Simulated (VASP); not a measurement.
# Hf3N2 (R-3m) in VASP: single point with PBEsol

Aim: the single point of Hf3N2 with PBEsol.

Everything below comes from runs of VASP 6.6.1. Logs are shortened: lines on timing, memory, paths and dates and some standing lists are left out, and cuts for length are marked.

## 1. The cell of the first run

Symmetry: R-3m, No. 166, trigonal system. The conventional cell has a = 3.193 Å, b = 3.193 Å, c = 23.123 Å, α = 90.00°, β = 90.00°, γ = 120.00°. Within 3.2 Å of Hf (site symmetry 3m) lie 3 N at 2.26 Å and 12 Hf at 3.12 to 3.19 Å. Within 3.0 Å of Hf (site symmetry -3m) lie 6 N at 2.25 Å. N (site symmetry 3m) has 6 Hf at 2.25 to 2.26 Å within 3.0 Å.

## 2. Single point, PBEsol

Input file INCAR:

```
PREC     = Accurate       # precision mode
ENCUT    = 520            # plane-wave cutoff, eV
EDIFF    = 1E-6           # SCF threshold, eV
ISMEAR   = 0              # smearing method
SIGMA    = 0.1            # smearing width, eV
LREAL    = F              # projectors in reciprocal space
LASPH    = T              # aspherical terms in the spheres
NELM     = 60             # most SCF steps
ALGO     = Normal         # electronic algorithm
ISIF     = 2              # what is computed and relaxed
LWAVE    = F              # write WAVECAR
LCHARG   = F              # write CHGCAR
GGA      = PS             # functional
NBANDS   = 28             # bands
```

Input file KPOINTS:

```
Automatic mesh
0
Gamma
  12 12 12
```

Input file POSCAR:

```
Hf3N2
1.0
    1.5966580903      0.9218309783      7.7077119107
   -1.5966580903      0.9218309783      7.7077119107
    0.0000000000     -1.8436619565      7.7077119107
Hf N
3 2
Direct
    0.7789773082      0.7789773082      0.7789773082
    0.2210226918      0.2210226918      0.2210226918
    0.0000000000      0.0000000000      0.0000000000
    0.6111283921      0.6111283921      0.6111283921
    0.3888716079      0.3888716079      0.3888716079
```

Potentials or basis: VASP PAW PBE potentials, release 64 (Hf_pv, N).

Run with:

```
> cat potpaw_PBE.64/Hf_pv/POTCAR potpaw_PBE.64/N/POTCAR > POTCAR
> mpirun -np 1 vasp_std > vasp.out
```

OUTCAR:

```text
PREC = Accurate
   ENCUT = 520
   EDIFF = 1E-6
   ISMEAR = 0
   LREAL = F
   LASPH = T
   NELM = 60
   ISIF = 2
   GGA = PS

 ion  position               nearest neighbor table
   1  0.779  0.779  0.779-   5 2.26   5 2.26   5 2.26   2 3.12   2 3.12   2 3.12   3 3.18   3 3.18
                             3 3.18
   2  0.221  0.221  0.221-   4 2.26   4 2.26   4 2.26   1 3.12   1 3.12   1 3.12   3 3.18   3 3.18
                             3 3.18
   3  0.000  0.000  0.000-   4 2.25   4 2.25   5 2.25   5 2.25   4 2.25   5 2.25   2 3.18   1 3.18
                             2 3.18   1 3.18   2 3.18   1 3.18
   4  0.611  0.611  0.611-   3 2.25   3 2.25   3 2.25   2 2.26   2 2.26   2 2.26
   5  0.389  0.389  0.389-   3 2.25   3 2.25   3 2.25   1 2.26   1 2.26   1 2.26

  LATTYP: Found a trigonal (rhomboedric) cell.
 ALAT       =     7.9251443084
 COS(alpha) =     0.9188217865

  Lattice vectors:

 A1 = (   1.5966580903,   0.9218309783,   7.7077119107)
 A2 = (  -1.5966580903,   0.9218309783,   7.7077119107)
 A3 = (   0.0000000000,  -1.8436619565,   7.7077119107)

Analysis of symmetry for initial positions (statically):
=====================================================================
 Subroutine PRICEL returns:
 Original cell was already a primitive cell.

 Routine SETGRP: Setting up the symmetry group for a
 trigonal (rhombohedral) supercell.

 Subroutine GETGRP returns: Found 12 space group operations
 (whereof 12 operations were pure point group operations)
 out of a pool of 12 trial point group operations.

The static configuration has the point symmetry D_3d.

Analysis of symmetry for dynamics (positions and initial velocities):
=====================================================================
 Subroutine PRICEL returns:
 Original cell was already a primitive cell.

 Routine SETGRP: Setting up the symmetry group for a
 trigonal (rhombohedral) supercell.

 Subroutine GETGRP returns: Found 12 space group operations
 (whereof 12 operations were pure point group operations)
 out of a pool of 12 trial point group operations.

The dynamic configuration has the point symmetry D_3d.

 Subroutine INISYM returns: Found 12 space group operations
 (whereof 12 operations are pure point group operations),
 and found     1 'primitive' translations

[... 98 lines left out ...]
   ENCUT  =  520.0 eV  38.22 Ry    6.18 a.u.  14.74 14.74 14.74*2*pi/ulx,y,z
   NELM   =     60;   NELMIN=  2; NELMDL= -5     # of ELM steps
   EDIFF  = 0.1E-05   stopping-criterion for ELM
   LREAL  =      F    real-space projection
   EDIFFG = 0.1E-04   stopping-criterion for IOM
   NSW    =      0    number of steps for IOM
   IBRION =     -1    ionic relax: 0-MD 1-quasi-New 2-CG
   NFREE  =      0    steps in history (QN), initial steepest desc. (CG)
   ISIF   =      2    stress and relaxation
   ISYM   =      2    0-nonsym 1-usesym 2-fastsym
   POTIM  = 0.5000    time-step for ionic-motion
   TEBEG  =    0.0;   TEEND  =   0.0 temperature during run
   PSTRESS=    0.0 pullay stress
   NELECT =      40.0000    total number of electrons
   NUPDOWN=      -1.0000    fix difference up-down
   EMIN   =  10.00;   EMAX   =-10.00  energy-range for DOS
   EFERMI =   0.00;   METHOD = LEGACY
   ISMEAR =     0;   SIGMA  =   0.10  broadening in eV -4-tet -1-fermi 0-gaus
   EFERMI_NEDOS =   21; number of points for ismear=-14 and -15
   IALGO  =     38    algorithm
   IMIX   =      4    mixing-type and parameters
     AMIX     =   0.40;   BMIX     =  1.00
     AMIX_MAG =   1.60;   BMIX_MAG =  1.00
  volume/ion in A,a.u.               =      13.61        91.87
  Fermi-wavevector in a.u.,A,eV,Ry     =   1.371244  2.591276 25.583185  1.880311
  Thomas-Fermi vector in A             =   2.496958
   LORBIT       =      0    0 simple, 1 ext, 2 COOP (PROOUT), +10 PAW based schemes
   GGA     = PS    functional components
   LHFCALC =     F    Hartree Fock is set to
   AEXX    =    0.0000 exact exchange contribution
   IVDW    =     0    specifies the selected vdW correction
   LEPSILON=     F    determine dielectric tensor
   LRPA    =     F    only Hartree local field effects (RPA)
 non-spin polarized calculation
 Gauss-broadening in eV      SIGMA  =   0.10
  energy-cutoff  :      520.00
  volume of cell :       68.07
 maximum number of plane-waves:      1851
   NGX = 29   NGY = 29   NGZ = 29

 number of electron      40.0000000 magnetization

 Free energy of the ion-electron system (eV)
  ---------------------------------------------------
  ext. energy  EPLUGINS =         0.00000000
  ---------------------------------------------------
  free energy    TOTEN  =       -56.82347443 eV

  energy without entropy =      -56.81645730  energy(sigma->0) =      -56.81996586

 E-fermi :   6.6025     XC(G=0): -12.4448

 val. band max:        6.6019547085   @ k =   0.1667   0.1667  -0.0000
 cond. band min:       6.6061812502   @ k =  -0.3333  -0.4167   0.2500
 fundamental gap:      0.0042265416
 Fermi energy:         6.6025333496

 k-point     1 :       0.0000    0.0000    0.0000
  band No.  band energies     occupation
      1     -24.8195      2.00000
      2     -24.2866      2.00000
      3     -24.2866      2.00000
      4     -24.0455      2.00000
      5     -23.4906      2.00000
      6     -23.4269      2.00000
[... 733 lines left out ...]
     27      11.7121      0.00000
     28      12.5371      0.00000

 [... further k-points ...]

------------------------ aborting loop because EDIFF is reached ----------------------------------------

  FORCE on cell =-STRESS in cart. coord.  units (eV):
  Direction    XX          YY          ZZ          XY          YZ          ZX
  --------------------------------------------------------------------------------------
  -------------------------------------------------------------------------------------
  Total       -0.6192000     -0.6192000     -0.5307040     -0.0000000     -0.0000000      0.0000000
  in kB      -14.5747662    -14.5747662    -12.4917417     -0.0000000     -0.0000000      0.0000000
  external PRESSURE =     -13.8804247 kB  Pullay stress =       0.0000000 kB

 VOLUME and BASIS-vectors are now :
 -----------------------------------------------------------------------------
  energy-cutoff  :      520.00
  volume of cell :       68.07
      direct lattice vectors                 reciprocal lattice vectors
     1.596658090  0.921830978  7.707711911     0.313154083  0.180799594  0.043246730
    -1.596658090  0.921830978  7.707711911    -0.313154083  0.180799594  0.043246730
     0.000000000 -1.843661957  7.707711911     0.000000000 -0.361599188  0.043246730

 POSITION                                       TOTAL-FORCE (eV/Angst)
 -----------------------------------------------------------------------------------
      0.00000      0.00000     18.01240         0.000000     -0.000000     -0.074839
      0.00000      0.00000      5.11074         0.000000      0.000000      0.074839
      0.00000      0.00000      0.00000         0.000000     -0.000000     -0.000000
      0.00000      0.00000     14.13120         0.000000      0.000000      0.028532
      0.00000      0.00000      8.99193         0.000000     -0.000000     -0.028532
 -----------------------------------------------------------------------------------
    total drift:                                0.000000     -0.000000      0.000000

  FREE ENERGIE OF THE ION-ELECTRON SYSTEM (eV)
  ---------------------------------------------------
  free  energy   TOTEN  =       -56.8234744312 eV

  energy  without entropy=      -56.8164572955  energy(sigma->0) =      -56.81996586
```

Wall time 29 min (1 thread of AMD EPYC 7R32 (Zen 2), shared host); peak memory 0.63 GiB.

What came out:

| Property | Result |
| --- | --- |
| Free energy | -56.8235 eV |
| Pressure | -1.4 GPa |
| Largest force | 0.075 eV/Å |
| Band gap on the k mesh | zero (bands 20 and 21 overlap by 1.02 eV) |

Forces in eV/Å, atoms in the order of the input:
```
Hf   0.000  0.000 -0.075
Hf   0.000  0.000  0.075
Hf   0.000  0.000  0.000
N    0.000  0.000  0.029
N    0.000  0.000 -0.029
```

Levels at points of the mesh, in eV from the Fermi level:
```
           k point  band 16  band 17  band 18  band 19  band 20  band 21  band 22  band 23  band 24  band 25
(0.00, 0.00, 0.00)    -3.64    -3.64    -2.99     0.40     0.54     0.77     0.77     1.91     1.91     2.16
(0.50, 0.00, 0.00)    -4.73    -3.96    -2.47    -0.92    -0.44    -0.34     2.89     3.38     4.27     4.56
(0.50, 0.50, 0.00)    -4.69    -4.07    -3.01    -0.85    -0.19     0.59     1.93     3.31     4.16     4.44
(0.50, 0.50, 0.50)    -3.74    -3.74    -1.69    -0.88     0.46     0.46     1.45     1.62     2.83     2.83
```

Caveat: the PAW data sets were made with another functional, which shifts forces and pressure a little; spin-orbit coupling is left out, which moves the levels of the heavy elements.
